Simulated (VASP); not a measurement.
# PbSe (Fm-3m) in VASP: settings compared

The runs below take PbSe through single point, with B3LYP5, B3LYP.

Program: VASP 6.6.1. These are calculated values, not measurements. Logs are shortened: lines on timing, memory, paths and dates and some standing lists are left out, and cuts for length are marked.

### Step 1. The cell of the first run

It takes space group Fm-3m (No. 225, cubic). Conventional cell: a = 6.121 Å, b = 6.121 Å, c = 6.121 Å, α = 90.00°, β = 90.00°, γ = 90.00°. Within 4.0 Å of Pb (site symmetry m-3m) lie 6 Se at 3.06 Å. Within 4.0 Å of Se (site symmetry m-3m) lie 6 Pb at 3.06 Å.

### Step 2. Single point, B3LYP5

The input, POSCAR:

```
PbSe
1.0
    0.0000000000      3.0606500000      3.0606500000
    3.0606500000      0.0000000000      3.0606500000
    3.0606500000      3.0606500000      0.0000000000
Pb Se
1 1
Direct
    0.0000000000      0.0000000000      0.0000000000
    0.5000000000      0.5000000000      0.5000000000
```

The input, INCAR.step1:

```
SYSTEM = PbSe
PREC = Accurate ; ENCUT = 520
EDIFF = 1E-5 ; ISMEAR = -1
SIGMA = 0.05 ; LREAL = .False.
LASPH = .True. ; NELM = 60
ALGO = Normal ; ISIF = 2
LWAVE = .True. ; LCHARG = .False.
GGA = PE ; NBANDS = 17
```

The input, INCAR.step2:

```
SYSTEM = PbSe
PREC = Accurate ; ENCUT = 520
EDIFF = 1E-6 ; ISMEAR = -1
SIGMA = 0.05 ; LREAL = .False.
LASPH = .True. ; NELM = 60
ALGO = Normal ; ISIF = 2
LWAVE = .False. ; LCHARG = .False.
GGA = B5 ; LHFCALC = .True.
AEXX = 0.2 ; AGGAX = 0.72
AGGAC = 0.81 ; ALDAC = 0.19
PRECFOCK = Normal ; ISTART = 1
NBANDS = 17
```

The input, KPOINTS:

```
Automatic mesh
0
Gamma
  4 4 4
  0 0 0
```

Potentials or basis: VASP PAW PBE potentials, release 64 (Pb_d, Se).

Launch:

```
> cat potpaw_PBE.64/Pb_d/POTCAR potpaw_PBE.64/Se/POTCAR > POTCAR
> cp INCAR.step1 INCAR
> mpirun -np 1 vasp_std > vasp.out
> cp INCAR.step2 INCAR
> mpirun -np 1 vasp_std > vasp.out
```

OUTCAR:

```text
SYSTEM = PbSe
   PREC = Accurate
   ENCUT = 520
   EDIFF = 1E-6
   ISMEAR = -1
   LREAL = .False.
   LASPH = .True.
   NELM = 60
   ISIF = 2
   GGA = B5
   LHFCALC = .True.
   AEXX = 0.2
   PRECFOCK = Normal
   ISTART = 1

 ion  position               nearest neighbor table
   1  0.000  0.000  0.000-   2 3.06   2 3.06   2 3.06   2 3.06   2 3.06   2 3.06
   2  0.500  0.500  0.500-   1 3.06   1 3.06   1 3.06   1 3.06   1 3.06   1 3.06

  LATTYP: Found a face centered cubic cell.
 ALAT       =     6.1213000000

  Lattice vectors:

 A1 = (   0.0000000000,   3.0606500000,   3.0606500000)
 A2 = (   3.0606500000,   0.0000000000,   3.0606500000)
 A3 = (   3.0606500000,   3.0606500000,   0.0000000000)

Analysis of symmetry for initial positions (statically):
=====================================================================
 Subroutine PRICEL returns:
 Original cell was already a primitive cell.

 Routine SETGRP: Setting up the symmetry group for a
 face centered cubic supercell.

 Subroutine GETGRP returns: Found 48 space group operations
 (whereof 48 operations were pure point group operations)
 out of a pool of 48 trial point group operations.

The static configuration has the point symmetry O_h .

Analysis of symmetry for dynamics (positions and initial velocities):
=====================================================================
 Subroutine PRICEL returns:
 Original cell was already a primitive cell.

 Routine SETGRP: Setting up the symmetry group for a
 face centered cubic supercell.

 Subroutine GETGRP returns: Found 48 space group operations
 (whereof 48 operations were pure point group operations)
 out of a pool of 48 trial point group operations.

The dynamic configuration has the point symmetry O_h .

 Subroutine INISYM returns: Found 48 space group operations
 (whereof 48 operations are pure point group operations),
 and found     1 'primitive' translations

----------------------------------------------------------------------------------------

                                     Primitive cell

  volume of cell :      57.3418

  direct lattice vectors                    reciprocal lattice vectors
     0.000000000  3.060650000  3.060650000    -0.163363991  0.163363991  0.163363991
     3.060650000  0.000000000  3.060650000     0.163363991 -0.163363991  0.163363991
     3.060650000  3.060650000  0.000000000     0.163363991  0.163363991 -0.163363991

  length of vectors
     4.328412740  4.328412740  4.328412740     0.282954733  0.282954733  0.282954733

  position of ions in fractional coordinates (direct lattice)
     0.000000000  0.000000000  0.000000000
     0.500000000  0.500000000  0.500000000

  ion indices of the primitive-cell ions
   primitive index   ion index
                 1           1
                 2           2

----------------------------------------------------------------------------------------

 KPOINTS: Automatic mesh

Automatic generation of k-mesh.
 Grid dimensions read from file:
 generate k-points for:    4    4    4

 Generating k-lattice:

  Cartesian coordinates                     Fractional coordinates (reciprocal lattice)
    -0.040840998  0.040840998  0.040840998     0.250000000  0.000000000  0.000000000
     0.040840998 -0.040840998  0.040840998     0.000000000  0.250000000  0.000000000
     0.040840998  0.040840998 -0.040840998     0.000000000  0.000000000  0.250000000

  Length of vectors
     0.070738683  0.070738683  0.070738683

  Shift w.r.t. Gamma in fractional coordinates (k-lattice)
     0.000000000  0.000000000  0.000000000

 Subroutine IBZKPT returns following result:
 ===========================================

 Found      8 irreducible k-points:

 Following reciprocal coordinates:
            Coordinates               Weight
  0.000000  0.000000  0.000000      1.000000
  0.250000  0.000000  0.000000      8.000000
  0.500000  0.000000  0.000000      4.000000
  0.250000  0.250000  0.000000      6.000000
  0.500000  0.250000  0.000000     24.000000
 -0.250000  0.250000  0.000000     12.000000
  0.500000  0.500000  0.000000      3.000000
 -0.250000  0.500000  0.250000      6.000000
   k-points           NKPTS =      8   k-points in BZ     NKDIM =     64   number of bands    NBANDS=     17
   number of dos      NEDOS =    301   number of ions     NIONS =      2
   total plane-waves  NPLWV =  32768
   dimension x,y,z NGX =    32 NGY =   32 NGZ =   32
   dimension x,y,z NGXF=    64 NGYF=   64 NGZF=   64
   ions per type =               1   1
   NGX,Y,Z   is equivalent  to a cutoff of  12.29, 12.29, 12.29 a.u.
   NGXF,Y,Z  is equivalent  to a cutoff of  24.58, 24.58, 24.58 a.u.
 SYSTEM =  PbSe
   PREC   = accura    normal or accurate (medium, high low for compatibility)
   ISTART =      1    job   : 0-new  1-cont  2-samecut
   ICHARG =      0    charge: 1-file 2-atom 10-const
   ISPIN  =      1    spin polarized calculation?
   LNONCOLLINEAR =      F non collinear calculations
   LSORBIT =      F    spin-orbit coupling
   LASPH  =      T    aspherical Exc in radial PAW
   ENCUT  =  520.0 eV  38.22 Ry    6.18 a.u.   8.05  8.05  8.05*2*pi/ulx,y,z
   NELM   =     60;   NELMIN=  2; NELMDL=  0     # of ELM steps
   EDIFF  = 0.1E-05   stopping-criterion for ELM
   LREAL  =      F    real-space projection
   EDIFFG = 0.1E-04   stopping-criterion for IOM
   NSW    =      0    number of steps for IOM
   IBRION =     -1    ionic relax: 0-MD 1-quasi-New 2-CG
   NFREE  =      0    steps in history (QN), initial steepest desc. (CG)
   ISIF   =      2    stress and relaxation
   ISYM   =      3    0-nonsym 1-usesym 2-fastsym
   POTIM  = 0.5000    time-step for ionic-motion
   TEBEG  =    0.0;   TEEND  =   0.0 temperature during run
   PSTRESS=    0.0 pullay stress
   NELECT =      20.0000    total number of electrons
   NUPDOWN=      -1.0000    fix difference up-down
   EMIN   =  10.00;   EMAX   =-10.00  energy-range for DOS
   EFERMI =   0.00;   METHOD = LEGACY
   ISMEAR =    -1;   SIGMA  =   0.05  broadening in eV -4-tet -1-fermi 0-gaus
   EFERMI_NEDOS =   21; number of points for ismear=-14 and -15
   IALGO  =     38    algorithm
   IMIX   =      1    mixing-type and parameters
     AMIX     =   0.40;   BMIX     =  1.00
     AMIX_MAG =   1.60;   BMIX_MAG =  1.00
  volume/ion in A,a.u.               =      28.67       193.48
  Fermi-wavevector in a.u.,A,eV,Ry     =   1.152377  2.177676 18.068159  1.327972
  Thomas-Fermi vector in A             =   2.289028
   LORBIT       =      0    0 simple, 1 ext, 2 COOP (PROOUT), +10 PAW based schemes
   GGA     = B5    functional components
   LHFCALC =     T    Hartree Fock is set to
   PRECFOCK=normal    Normal, Fast or Accurate (Low or Medium for compatibility)
   ENCUT4O =  -1.0   cutoff for four orbital integrals eV
   NKREDX  =     1    reduce k-point grid by
   NKREDY  =     1    reduce k-point grid by
   NKREDZ  =     1    reduce k-point grid by
   AEXX    =    0.2000 exact exchange contribution
   HFSCREEN=    0.0000 screening length (either q_TF or 0.3 A-1)
   HFSCREENC=   0.0000 screening length for correlation (either q_TF or 0.3 A-1)
   ENCUTFOCK=  -1.0 apply spherical cutoff to Coloumb kernel
   IVDW    =     0    specifies the selected vdW correction
   LEPSILON=     F    determine dielectric tensor
   LRPA    =     F    only Hartree local field effects (RPA)
 non-spin polarized calculation
  energy-cutoff  :      520.00
  volume of cell :       57.34
 maximum number of plane-waves:      1572
  NGX = 28; NGY = 28; NGZ = 28

 number of electron      20.0000000 magnetization

 Free energy of the ion-electron system (eV)
  ---------------------------------------------------
  ext. energy  EPLUGINS =         0.00000000
  ---------------------------------------------------
  free energy    TOTEN  =        -9.23121330 eV

  energy without entropy =       -9.23121273  energy(sigma->0) =       -9.23121302

 E-fermi :   5.5176     XC(G=0):  -7.4697

 val. band max:        4.8877298187   @ k =   0.5000   0.0000   0.0000
 cond. band min:       6.1475394228   @ k =   0.5000   0.0000   0.0000
 fundamental gap:      1.2598096041
 Fermi energy:         5.5176323125

 k-point     1 :       0.0000    0.0000    0.0000
  band No.  band energies     occupation
      1     -13.4594      2.00000
      2     -13.4594      2.00000
      3     -13.4504      2.00000
      4     -13.4504      2.00000
      5     -13.4504      2.00000
      6      -9.9234      2.00000
      7      -1.8530      2.00000
      8       2.7397      2.00000
      9       2.7397      2.00000
     10       2.7397      2.00000
     11      10.7072      0.00000
     12      10.7072      0.00000
     13      10.7072      0.00000
     14      12.7002      0.00000
     15      12.7002      0.00000
     16      12.7002      0.00000
     17      14.5498      0.00000

 k-point     2 :       0.2500    0.0000    0.0000
  band No.  band energies     occupation
      1     -13.4724      2.00000
      2     -13.4724      2.00000
      3     -13.4490      2.00000
      4     -13.4354      2.00000
      5     -13.4354      2.00000
      6      -9.4460      2.00000
      7      -3.3081      2.00000
      8       2.9299      2.00000
      9       2.9299      2.00000
     10       3.7739      2.00000
     11       8.0567      0.00000
     12       8.7910      0.00000
     13       8.7910      0.00000
     14      12.7865      0.00000
     15      13.9577      0.00000
     16      13.9577      0.00000
     17      17.6553      0.00000

 k-point     3 :       0.5000    0.0000    0.0000
  band No.  band energies     occupation
      1     -13.4863      2.00000
      2     -13.4863      2.00000
      3     -13.4482      2.00000
      4     -13.4193      2.00000
      5     -13.4193      2.00000
      6      -8.7745      2.00000
      7      -4.6867      2.00000
      8       3.1971      2.00000
      9       3.1971      2.00000
     10       4.8877      1.99999
     11       6.1475      0.00001
     12       7.4998      0.00000
     13       7.4998      0.00000
     14      14.9412      0.00000
     15      16.4781      0.00000
     16      16.4781      0.00000
     17      16.5021      0.00000

 k-point     4 :       0.2500    0.2500    0.0000
  band No.  band energies     occupation
      1     -13.5122      2.00000
      2     -13.4593      2.00000
      3     -13.4501      2.00000
      4     -13.4291      2.00000
      5     -13.4291      2.00000
      6      -9.2681      2.00000
      7      -3.0799      2.00000
      8       1.9727      2.00000
      9       1.9727      2.00000
     10       3.1236      2.00000
     11       8.2488      0.00000
     12      10.7012      0.00000
     13      10.7822      0.00000
     14      10.7822      0.00000
     15      15.8654      0.00000
     16      15.8774      0.00000
     17      15.9225      0.00000

 k-point     5 :       0.5000    0.2500    0.0000
  band No.  band energies     occupation
      1     -13.5393      2.00000
      2     -13.4622      2.00000
      3     -13.4516      2.00000
      4     -13.4227      2.00000
      5     -13.4144      2.00000
      6      -8.5883      2.00000
      7      -4.0252      2.00000
      8       0.9585      2.00000
      9       2.0386      2.00000
     10       2.5593      2.00000
     11       8.8714      0.00000
     12       9.6005      0.00000
     13      10.4441      0.00000
     14      12.1023      0.00000
     15      16.5203      0.00000
     16      17.0586      0.00000
     17      17.7131      0.00000

 k-point     6 :      -0.2500    0.2500    0.0000
  band No.  band energies     occupation
      1     -13.5011      2.00000
      2     -13.4778      2.00000
      3     -13.4402      2.00000
      4     -13.4301      2.00000
      5     -13.4274      2.00000
      6      -8.8258      2.00000
      7      -4.0521      2.00000
      8       1.0128      2.00000
      9       3.0605      2.00000
     10       4.0883      2.00000
     11       7.2083      0.00000
     12       7.9847      0.00000
     13      10.5150      0.00000
     14      14.2663      0.00000
     15      14.3515      0.00000
     16      15.8554      0.00000
     17      16.7458      0.00000

 k-point     7 :       0.5000    0.5000    0.0000
  band No.  band energies     occupation
      1     -13.5961      2.00000
      2     -13.4684      2.00000
      3     -13.4409      2.00000
      4     -13.4065      2.00000
      5     -13.4065      2.00000
      6      -8.3744      2.00000
      7      -3.0929      2.00000
      8      -0.5661      2.00000
      9       1.2964      2.00000
     10       1.2964      2.00000
     11       9.8135      0.00000
     12      11.6852      0.00000
     13      11.6852      0.00000
     14      12.2234      0.00000
     15      17.6345      0.00000
     16      18.0872      0.00000
     17      19.0173      0.00000

 k-point     8 :      -0.2500    0.5000    0.2500
  band No.  band energies     occupation
      1     -13.5579      2.00000
      2     -13.4628      2.00000
      3     -13.4384      2.00000
      4     -13.4384      2.00000
      5     -13.4065      2.00000
      6      -8.3428      2.00000
      7      -3.8098      2.00000
      8       0.2441      2.00000
      9       0.2441      2.00000
     10       3.9660      2.00000
     11       7.7279      0.00000
     12      11.0760      0.00000
     13      11.0760      0.00000
     14      13.9420      0.00000
     15      13.9420      0.00000
     16      18.1983      0.00000
     17      19.0467      0.00000

------------------------ aborting loop because EDIFF is reached ----------------------------------------

  FORCE on cell =-STRESS in cart. coord.  units (eV):
  Direction    XX          YY          ZZ          XY          YZ          ZX
  --------------------------------------------------------------------------------------
  -------------------------------------------------------------------------------------
  Total        1.6415353      1.6415353      1.6415353      0.0000000      0.0000000      0.0000000
  in kB       45.8658893     45.8658893     45.8658893      0.0000000      0.0000000      0.0000000
  external PRESSURE =      45.8658893 kB  Pullay stress =       0.0000000 kB

 VOLUME and BASIS-vectors are now :
 -----------------------------------------------------------------------------
  energy-cutoff  :      520.00
  volume of cell :       57.34
      direct lattice vectors                 reciprocal lattice vectors
     0.000000000  3.060650000  3.060650000    -0.163363991  0.163363991  0.163363991
     3.060650000  0.000000000  3.060650000     0.163363991 -0.163363991  0.163363991
     3.060650000  3.060650000  0.000000000     0.163363991  0.163363991 -0.163363991

 POSITION                                       TOTAL-FORCE (eV/Angst)
 -----------------------------------------------------------------------------------
      0.00000      0.00000      0.00000         0.000000      0.000000      0.000000
      3.06065      3.06065      3.06065        -0.000000     -0.000000     -0.000000
 -----------------------------------------------------------------------------------
    total drift:                               -0.000002      0.000001     -0.000001

  FREE ENERGIE OF THE ION-ELECTRON SYSTEM (eV)
  ---------------------------------------------------
  free  energy   TOTEN  =        -9.2312133047 eV

  energy  without entropy=       -9.2312127305  energy(sigma->0) =       -9.23121302
```

It took 28 min on 1 thread of AMD EPYC 7R43 (Zen 3), shared host; peak memory 0.16 GiB.

Results:

| Property | Result |
| --- | --- |
| Free energy | -9.2312 eV |
| Pressure | 4.6 GPa |
| Band gap on the k mesh | 1.26 eV |

Caveat: the k points lie up to 0.44 Å⁻¹ apart; the PAW data sets were made with another functional, which shifts forces and pressure a little; spin-orbit coupling is left out, which moves the levels of the heavy elements. A k mesh can miss the band edges.

### Step 3. Single point, B3LYP5

This run uses another cell than the first one, of 29.24 Å³/atom.

The input, POSCAR:

```
PbSe
1.0
    0.0000000000      3.0809197960      3.0809197960
    3.0809197960      0.0000000000      3.0809197960
    3.0809197960      3.0809197960      0.0000000000
Pb Se
1 1
Direct
    0.0000000000      0.0000000000      0.0000000000
    0.5000000000      0.5000000000      0.5000000000
```

The input, INCAR.step1:

```
SYSTEM = PbSe
ALGO     = Normal         ! electronic algorithm
EDIFF    = 1E-5           ! SCF threshold, eV
ENCUT    = 520            ! plane-wave cutoff, eV
GGA      = PE             ! functional
ISIF     = 2              ! what is computed and relaxed
ISMEAR   = -1             ! smearing method
LASPH    = .True.         ! aspherical terms in the spheres
LREAL    = .False.        ! projectors in reciprocal space
LWAVE    = .True.         ! write WAVECAR
NBANDS   = 17             ! bands
NELM     = 80             ! most SCF steps
PREC     = Accurate       ! precision mode
SIGMA    = 0.05           ! smearing width, eV
```

The input, INCAR.step2:

```
SYSTEM = PbSe
AEXX     = 0.2            ! exact-exchange fraction
AGGAC    = 0.81         
AGGAX    = 0.72         
ALDAC    = 0.19         
ALGO     = Normal         ! electronic algorithm
EDIFF    = 1E-6           ! SCF threshold, eV
ENCUT    = 520            ! plane-wave cutoff, eV
GGA      = B5             ! functional
ISIF     = 2              ! what is computed and relaxed
ISMEAR   = -1             ! smearing method
ISTART   = 1            
LASPH    = .True.         ! aspherical terms in the spheres
LCHARG   = .True.         ! write CHGCAR
LELF     = .True.         ! ELF
LHFCALC  = .True.         ! exact exchange
LREAL    = .False.        ! projectors in reciprocal space
LVHAR    = .True.       
LWAVE    = .False.        ! write WAVECAR
NBANDS   = 17             ! bands
NELM     = 80             ! most SCF steps
PREC     = Accurate       ! precision mode
PRECFOCK = Normal       
SIGMA    = 0.05           ! smearing width, eV
```

The input, KPOINTS:

```
k-points
0
Gamma
  4 4 4
  0 0 0
```

Potentials or basis: VASP PAW PBE potentials, release 64 (Pb_d, Se).

Launch:

```
> cat potpaw_PBE.64/Pb_d/POTCAR potpaw_PBE.64/Se/POTCAR > POTCAR
> cp INCAR.step1 INCAR
> mpirun -np 1 vasp_std > vasp.out
> cp INCAR.step2 INCAR
> mpirun -np 1 vasp_std > vasp.out
```

Wall time 30 min (1 thread of AMD EPYC 7R43 (Zen 3), shared host); peak memory 0.16 GiB.

Results (log left out):

```yaml
Free_energy: -9.2599 eV
Pressure: 3.4 GPa
Band_gap_on_the_k_mesh: 1.32 eV
```

Levels at points of the mesh, in eV from the valence-band top:
```tsv
k point	band 8	band 9	band 10	band 11	band 12	band 13
(0.00, 0.00, 0.00)	-2.03	-2.03	-2.03	5.79	5.79	5.79
(0.50, 0.00, 0.00)	-1.59	-1.59	0.00	1.33	2.67	2.67
(0.50, 0.50, 0.00)	-5.26	-3.44	-3.44	5.03	6.74	6.74
```

Caveat: the k points lie up to 0.44 Å⁻¹ apart; the PAW data sets were made with another functional, which shifts forces and pressure a little; spin-orbit coupling is left out, which moves the levels of the heavy elements. A k mesh can miss the band edges.

(Continued in part 2 of 2.)
